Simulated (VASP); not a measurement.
# HgTe (P1) in VASP: single point with PBEsol

Aim: the single point of HgTe with PBEsol.

Everything below comes from runs of VASP 6.6.1. Logs are shortened: lines on timing, memory, paths and dates and some standing lists are left out, and cuts for length are marked.

## Step 1: The cell of the first run

The typed cell holds 6 atoms: a = 4.676 Å, b = 4.676 Å, c = 10.469 Å, α = 90.00°, β = 90.00°, γ = 120.00°.

## Step 2: Single point, PBEsol

File INCAR:

```
PREC = Accurate
ENCUT = 400
EDIFF = 1E-6
ISMEAR = -1
SIGMA = 0.1
LREAL = False
LASPH = True
NELM = 120
ALGO = Normal
ISIF = 2
LWAVE = False
LCHARG = False
GGA = PS
NBANDS = 36
GGA_COMPAT = False
```

File KPOINTS:

```
Automatic mesh
0
Gamma
  2 2 1
```

File POSCAR:

```
HgTe
1.0
    4.6757410000      0.0000000000      0.0000000000
   -2.3378710000      4.0493110000      0.0000000000
    0.0000000000      0.0000000000     10.4686430000
Hg Te
3 3
Direct
    0.3136616559      0.3120269103      0.0031256200
   -0.0034363340      0.6846535127      0.6636354874
    0.6842734361     -0.0016590477      0.3339845479
    0.4991940673      0.4903705840      0.4957551805
   -0.0073211322      0.5041314436      0.1622825423
    0.4994111672      0.0105383360      0.8409826374
```

Potentials or basis: VASP PAW PBE potentials, release 64 (Hg, Te).

Started as:

```bash
cat potpaw_PBE.64/Hg/POTCAR potpaw_PBE.64/Te/POTCAR > POTCAR
mpirun -np 1 vasp_std > vasp.out
```

OUTCAR:

```text
PREC = Accurate
   ENCUT = 400
   EDIFF = 1E-6
   ISMEAR = -1
   LREAL = False
   LASPH = True
   NELM = 120
   ISIF = 2
   GGA = PS

 ion  position               nearest neighbor table
   1  0.314  0.312  0.003-   6 2.62   5 2.68   5 3.29   6 3.39   5 3.69   6 3.74
   2  0.997  0.685  0.664-   4 2.69   6 2.78   6 3.39   4 3.40   4 3.74
   3  0.684  0.998  0.334-   4 2.68   5 2.74   4 3.30   5 3.40   4 3.73   5 3.74
   4  0.499  0.490  0.496-   3 2.68   2 2.69   3 3.30   2 3.40   3 3.73   2 3.74
   5  0.993  0.504  0.162-   1 2.68   3 2.74   1 3.29   3 3.40   1 3.69   3 3.74
   6  0.499  0.011  0.841-   1 2.62   2 2.78   2 3.39   1 3.39   1 3.74

  LATTYP: Found a hexagonal cell.
 ALAT       =     4.6757410000
 C/A-ratio  =     2.2389270492

  Lattice vectors:

 A1 = (   4.6757410000,   0.0000000000,   0.0000000000)
 A2 = (  -2.3378710000,   4.0493110000,   0.0000000000)
 A3 = (   0.0000000000,   0.0000000000,  10.4686430000)

Analysis of symmetry for initial positions (statically):
=====================================================================
 Subroutine PRICEL returns:
 Original cell was already a primitive cell.

 Routine SETGRP: Setting up the symmetry group for a
 hexagonal supercell.

 Subroutine GETGRP returns: Found  1 space group operations
 (whereof  1 operations were pure point group operations)
 out of a pool of 24 trial point group operations.

The static configuration has the point symmetry C_1 .

Analysis of symmetry for dynamics (positions and initial velocities):
=====================================================================
 Subroutine PRICEL returns:
 Original cell was already a primitive cell.

 Routine SETGRP: Setting up the symmetry group for a
 hexagonal supercell.

 Subroutine GETGRP returns: Found  1 space group operations
 (whereof  1 operations were pure point group operations)
 out of a pool of 24 trial point group operations.

The dynamic configuration has the point symmetry C_1 .

 Subroutine INISYM returns: Found  1 space group operations
 (whereof  1 operations are pure point group operations),
 and found     1 'primitive' translations

----------------------------------------------------------------------------------------

                                     Primitive cell

  volume of cell :     198.2084

  direct lattice vectors                    reciprocal lattice vectors
     4.675741000  0.000000000  0.000000000     0.213869844  0.123477823  0.000000000
    -2.337871000  4.049311000  0.000000000     0.000000000  0.246955593  0.000000000
     0.000000000  0.000000000 10.468643000     0.000000000  0.000000000  0.095523364

  length of vectors
     4.675741000  4.675741694 10.468643000     0.246955630  0.246955593  0.095523364

  position of ions in fractional coordinates (direct lattice)
     0.313661656  0.312026910  0.003125620
     0.996563666  0.684653513  0.663635487
     0.684273436  0.998340952  0.333984548
     0.499194067  0.490370584  0.495755180
     0.992678868  0.504131444  0.162282542
     0.499411167  0.010538336  0.840982637

  ion indices of the primitive-cell ions
   primitive index   ion index
                 1           1
                 2           2
                 3           3
                 4           4
                 5           5
                 6           6

----------------------------------------------------------------------------------------

 KPOINTS: Automatic mesh

Automatic generation of k-mesh.
 Grid dimensions read from file:
 generate k-points for:    2    2    1

 Generating k-lattice:

  Cartesian coordinates                     Fractional coordinates (reciprocal lattice)
     0.106934922  0.061738912  0.000000000     0.500000000  0.000000000  0.000000000
     0.000000000  0.123477797  0.000000000     0.000000000  0.500000000  0.000000000
     0.000000000  0.000000000  0.095523364     0.000000000  0.000000000  1.000000000

  Length of vectors
     0.123477815  0.123477797  0.095523364

  Shift w.r.t. Gamma in fractional coordinates (k-lattice)
     0.000000000  0.000000000  0.000000000

 Subroutine IBZKPT returns following result:
 ===========================================

 Found      4 irreducible k-points:

 Following reciprocal coordinates:
            Coordinates               Weight
  0.000000  0.000000  0.000000      1.000000
  0.500000  0.000000  0.000000      1.000000
  0.000000  0.500000  0.000000      1.000000
  0.500000  0.500000  0.000000      1.000000
   k-points           NKPTS =      4   k-points in BZ     NKDIM =      4   number of bands    NBANDS=     36
   number of dos      NEDOS =    301   number of ions     NIONS =      6
   total plane-waves  NPLWV =  63000
   dimension x,y,z NGX =    30 NGY =   30 NGZ =   70
   dimension x,y,z NGXF=    60 NGYF=   60 NGZF=  140
   ions per type =               3   3
   NGX,Y,Z   is equivalent  to a cutoff of  10.67, 10.67, 11.12 a.u.
   NGXF,Y,Z  is equivalent  to a cutoff of  21.33, 21.33, 22.23 a.u.
 SYSTEM =  unknown system
   PREC   = accura    normal or accurate (medium, high low for compatibility)
   ISTART =      0    job   : 0-new  1-cont  2-samecut
   ICHARG =      2    charge: 1-file 2-atom 10-const
   ISPIN  =      1    spin polarized calculation?
   LNONCOLLINEAR =      F non collinear calculations
   LSORBIT =      F    spin-orbit coupling
   LASPH  =      T    aspherical Exc in radial PAW
   ENCUT  =  400.0 eV  29.40 Ry    5.42 a.u.   7.62  7.62 17.07*2*pi/ulx,y,z
   NELM   =    120;   NELMIN=  2; NELMDL= -5     # of ELM steps
   EDIFF  = 0.1E-05   stopping-criterion for ELM
   LREAL  =      F    real-space projection
   EDIFFG = 0.1E-04   stopping-criterion for IOM
   NSW    =      0    number of steps for IOM
   IBRION =     -1    ionic relax: 0-MD 1-quasi-New 2-CG
   NFREE  =      0    steps in history (QN), initial steepest desc. (CG)
   ISIF   =      2    stress and relaxation
   ISYM   =      2    0-nonsym 1-usesym 2-fastsym
   POTIM  = 0.5000    time-step for ionic-motion
   TEBEG  =    0.0;   TEEND  =   0.0 temperature during run
   PSTRESS=    0.0 pullay stress
   NELECT =      54.0000    total number of electrons
   NUPDOWN=      -1.0000    fix difference up-down
   EMIN   =  10.00;   EMAX   =-10.00  energy-range for DOS
   EFERMI =   0.00;   METHOD = LEGACY
   ISMEAR =    -1;   SIGMA  =   0.10  broadening in eV -4-tet -1-fermi 0-gaus
   EFERMI_NEDOS =   21; number of points for ismear=-14 and -15
   IALGO  =     38    algorithm
   IMIX   =      4    mixing-type and parameters
     AMIX     =   0.40;   BMIX     =  1.00
     AMIX_MAG =   1.60;   BMIX_MAG =  1.00
  volume/ion in A,a.u.               =      33.03       222.93
  Fermi-wavevector in a.u.,A,eV,Ry     =   1.061285  2.005538 15.324598  1.126326
  Thomas-Fermi vector in A             =   2.196696
   LORBIT       =      0    0 simple, 1 ext, 2 COOP (PROOUT), +10 PAW based schemes
   GGA     = PS    functional components
   LHFCALC =     F    Hartree Fock is set to
   AEXX    =    0.0000 exact exchange contribution
   IVDW    =     0    specifies the selected vdW correction
   LEPSILON=     F    determine dielectric tensor
   LRPA    =     F    only Hartree local field effects (RPA)
 non-spin polarized calculation
  energy-cutoff  :      400.00
  volume of cell :      198.21
 maximum number of plane-waves:      3653
   NGX = 15   NGY = 15   NGZ = 35

 number of electron      54.0000001 magnetization

 Free energy of the ion-electron system (eV)
  ---------------------------------------------------
  ext. energy  EPLUGINS =         0.00000000
  ---------------------------------------------------
  free energy    TOTEN  =       -11.52119836 eV

  energy without entropy =      -11.49304429  energy(sigma->0) =      -11.50712132

 E-fermi :   3.3136     XC(G=0):  -9.1703

 val. band max:        2.9396438381   @ k =   0.0000   0.0000   0.0000
 cond. band min:       3.6753937972   @ k =   0.0000   0.0000   0.0000
 fundamental gap:      0.7357499591
 Fermi energy:         3.3136325416

 k-point     1 :       0.0000    0.0000    0.0000
  band No.  band energies     occupation
      1      -8.8342      2.00000
      2      -8.0608      2.00000
      3      -7.8579      2.00000
      4      -4.3801      2.00000
      5      -4.2941      2.00000
      6      -4.0771      2.00000
[... 28 lines left out ...]
     35       7.5577      0.00000
     36       8.2411      0.00000

 k-point     2 :       0.5000    0.0000    0.0000
  band No.  band energies     occupation
      1      -8.2472      2.00000
      2      -7.9871      2.00000
      3      -7.7094      2.00000
      4      -4.3374      2.00000
      5      -4.2708      2.00000
      6      -4.0930      2.00000
[... 28 lines left out ...]
     35       8.7248      0.00000
     36       9.2010      0.00000

 k-point     3 :       0.0000    0.5000    0.0000
  band No.  band energies     occupation
      1      -8.2313      2.00000
      2      -7.9945      2.00000
      3      -7.7131      2.00000
      4      -4.3521      2.00000
      5      -4.2509      2.00000
      6      -4.0783      2.00000
[... 28 lines left out ...]
     35       8.7173      0.00000
     36       9.1673      0.00000

 k-point     4 :       0.5000    0.5000    0.0000
  band No.  band energies     occupation
      1      -8.2132      2.00000
      2      -7.9306      2.00000
      3      -7.7916      2.00000
      4      -4.2894      2.00000
      5      -4.2687      2.00000
      6      -3.9946      2.00000
[... 28 lines left out ...]
     35       8.7384      0.00000
     36       9.1503      0.00000

------------------------ aborting loop because EDIFF is reached ----------------------------------------

  FORCE on cell =-STRESS in cart. coord.  units (eV):
  Direction    XX          YY          ZZ          XY          YZ          ZX
  --------------------------------------------------------------------------------------
  -------------------------------------------------------------------------------------
  Total        3.2041934      2.7008391     -0.7502577     -0.7560116      0.3234925     -0.9465539
  in kB       25.9004513     21.8316884     -6.0645570     -6.1110672      2.6148865     -7.6512773
  external PRESSURE =      13.8891942 kB  Pullay stress =       0.0000000 kB

 VOLUME and BASIS-vectors are now :
 -----------------------------------------------------------------------------
  energy-cutoff  :      400.00
  volume of cell :      198.21
      direct lattice vectors                 reciprocal lattice vectors
     4.675741000  0.000000000  0.000000000     0.213869844  0.123477823  0.000000000
    -2.337871000  4.049311000  0.000000000     0.000000000  0.246955593  0.000000000
     0.000000000  0.000000000 10.468643000     0.000000000  0.000000000  0.095523364

 POSITION                                       TOTAL-FORCE (eV/Angst)
 -----------------------------------------------------------------------------------
      0.73712      1.26349      0.03272        -0.331072      0.200792      0.249463
      3.05904      2.77238      6.94736         0.317650      0.161357      0.377105
      0.86549      4.04259      3.49636        -0.035054      0.233495     -0.251547
      1.18768      1.98566      5.18988        -0.221576     -0.226709      0.047536
      3.46291      2.04139      1.69888        -0.081710      0.036187      0.255950
      2.31048      0.04267      8.80395         0.351762     -0.405122     -0.678508
 -----------------------------------------------------------------------------------
    total drift:                                0.000076     -0.000078      0.000548

  FREE ENERGIE OF THE ION-ELECTRON SYSTEM (eV)
  ---------------------------------------------------
  free  energy   TOTEN  =       -11.5211983552 eV

  energy  without entropy=      -11.4930442932  energy(sigma->0) =      -11.50712132
```

It took 29 s on 1 thread of Intel Xeon 6975P-C, shared host; peak memory 0.24 GiB.

Results:

```yaml
Free_energy: -11.5212 eV
Pressure: 1.4 GPa
Largest_force: 0.865 eV/Å
Band_gap_on_the_k_mesh: 0.74 eV, direct
```

Forces on the atoms (eV/Å):
```
Hg  -0.331  0.201  0.249
Hg   0.318  0.161  0.377
Hg  -0.035  0.233 -0.252
Te  -0.222 -0.227  0.048
Te  -0.082  0.036  0.256
Te   0.352 -0.405 -0.679
```

Stress tensor (GPa, compression positive):
```
 2.59 -0.61 -0.77
-0.61  2.18  0.26
-0.77  0.26 -0.61
```

Levels at points of the mesh, in eV from the valence-band top:
| k point | band 24 | band 25 | band 26 | band 27 | band 28 | band 29 | band 30 | band 31 |
| --- | --- | --- | --- | --- | --- | --- | --- | --- |
| (0.00, 0.00, 0.00) | -1.02 | -0.05 | -0.02 | 0.00 | 0.74 | 2.25 | 2.36 | 2.99 |
| (0.50, 0.00, 0.00) | -1.83 | -1.13 | -0.89 | -0.78 | 0.77 | 1.71 | 1.99 | 2.50 |
| (0.00, 0.50, 0.00) | -1.78 | -1.15 | -0.91 | -0.78 | 0.82 | 1.69 | 2.06 | 2.46 |
| (0.50, 0.50, 0.00) | -1.85 | -1.22 | -0.96 | -0.74 | 1.07 | 1.69 | 1.85 | 2.56 |

Caveat: the k points lie up to 0.78 Å⁻¹ apart; the PAW data sets were made with another functional, which shifts forces and pressure a little; spin-orbit coupling is left out, which moves the levels of the heavy elements. A k mesh can miss the band edges.
